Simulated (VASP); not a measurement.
Here is a VASP 6.6.1 calculation.

File INCAR:

```
SYSTEM = Si3N4
PREC     = Accurate       ! precision mode
ENCUT    = 520            ! plane-wave cutoff, eV
EDIFF    = 1E-6           ! SCF threshold, eV
ISMEAR   = -1             ! smearing method
SIGMA    = 0.02           ! smearing width, eV
LREAL    = .False.        ! projectors in reciprocal space
LASPH    = .True.         ! aspherical terms in the spheres
NELM     = 100            ! most SCF steps
ALGO     = Normal         ! electronic algorithm
ISIF     = 2              ! what is computed and relaxed
LWAVE    = .False.        ! write WAVECAR
LCHARG   = .False.        ! write CHGCAR
GGA      = PE             ! functional
IBRION   = 2              ! ionic algorithm
NSW      = 80             ! ionic steps
EDIFFG   = -0.02          ! ionic threshold
KPAR     = 4
```

The input KPOINTS:

```
Automatic mesh
0
Gamma
  4 4 10
  0 0 0
```

The input POSCAR:

```
Si3N4
1.0
    7.5950000000      0.0000000000      0.0000000000
   -3.7975000000      6.5774629417      0.0000000000
    0.0000000000      0.0000000000      2.9023000000
Si N
6 8
Direct
    0.7687000000      0.1744000000      0.2500000000
    0.5943000000      0.7687000000      0.7500000000
    0.8256000000      0.5943000000      0.2500000000
    0.2313000000      0.8256000000      0.7500000000
    0.4057000000      0.2313000000      0.2500000000
    0.1744000000      0.4057000000      0.7500000000
    0.0297000000      0.3295000000      0.2650000000
    0.7002000000      0.0297000000      0.7650000000
    0.6705000000      0.7002000000      0.2650000000
    0.9703000000      0.6705000000      0.7650000000
    0.2998000000      0.9703000000      0.2650000000
    0.3295000000      0.2998000000      0.7650000000
    0.3333333333      0.6666666667      0.2344000000
    0.6666666667      0.3333333333      0.7344000000
```

Potentials or basis: VASP PAW PBE potentials, release 64 (Si, N).

Command:

```bash
$ cat potpaw_PBE.64/Si/POTCAR potpaw_PBE.64/N/POTCAR > POTCAR
$ mpirun -np 4 vasp_std > vasp.out
```

Question: Predict the band gap on the k mesh.

Answer: 4.35 eV (least direct gap 4.53 eV).

Question: Estimate the energy gained by relaxing.

Answer: 715.4 meV/atom.

Forces on the atoms (eV/Å):
```
Si  -0.004  0.015  0.008
Si  -0.015  0.005  0.008
Si  -0.012 -0.011  0.008
Si   0.004 -0.015  0.008
Si   0.015 -0.005  0.008
Si   0.012  0.011  0.008
N   -0.002 -0.001 -0.002
N    0.000 -0.003 -0.002
N    0.002 -0.001 -0.002
N    0.002  0.001 -0.002
N    0.000  0.003 -0.002
N   -0.002  0.001 -0.002
N    0.000  0.000 -0.018
N    0.000  0.000 -0.018
```

A k mesh can miss the band edges.

Timing: the PBE relaxation behind this (14 atoms in its input) took 26 min of wall time on 4 MPI ranks of virtual AMD Turin. The host was shared with other jobs.
